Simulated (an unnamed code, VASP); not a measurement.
# Mg2Se in VASP and in the unnamed code

```
Mg Se
1.0
     3.82873    0.00000    0.00000
     0.00000    3.82873    0.00000
     0.00000    0.00000   11.21000
Mg Se
4 2
Direct
  0.00000 0.50000 0.34538
  0.00000 0.50000 0.84538
  0.50000 0.00000 0.15462
  0.50000 0.00000 0.65462
  0.00000 0.00000 0.00000
  0.50000 0.50000 0.50000
```

Alike in both runs: task relaxation of cell and atoms; functional PBE; k mesh 10 × 10 × 4; occupations gaussian, width 0.1 eV; no spin polarisation.

|  | VASP | unnamed code |
| --- | --- | --- |
| version | VASP 6.6.1 | unnamed code |
| potentials or method | VASP PAW PBE potentials, release 64 (Mg, Se) | scalar-relativistic, plane waves, PAW |
| plane-wave cutoff (eV) | 600 | 420 |
| valence electrons in the cell | 20 | 72 |

The unnamed code gave:

- gap on the k mesh at the Fermi level, each at its own relaxed structure (eV): none
- relaxed volume (Å³/atom): 27.49
- relaxed length of the cell vector where the two differ most in proportion (Å): 11.436

What did VASP give for the same quantities?

gap on the k mesh at the Fermi level, each at its own relaxed structure (eV): none; relaxed volume (Å³/atom): 27.42; relaxed length of the cell vector where the two differ most in proportion (Å): 11.412.

A gap of «none» marks a metal or a gap that the smearing closes. VASP's potentials hold 20 valence electrons a cell and the unnamed code's 72, so a difference there can come from the potentials and not from the codes.

Time and hardware:

|  | VASP | unnamed code |
| --- | --- | --- |
| wall time | not given | 177 s |
| run on | 1 core | 1 thread |
| processor | Intel Xeon Platinum 8488C (Sapphire Rapids) | Arm Neoverse V1 |
| launch command | `mpirun -np 1 vasp_std > vasp.out` | `dft run input.yaml --threads 1 --pin off --max-ram 2560MiB --backend cpu --events-out ev --progress --plain --runs-dir out` |

Each time is that of a single run on a host shared with other jobs, which can slow it. The unnamed code's time covers its whole relaxation, of 6 steps. The unnamed code was a development build.
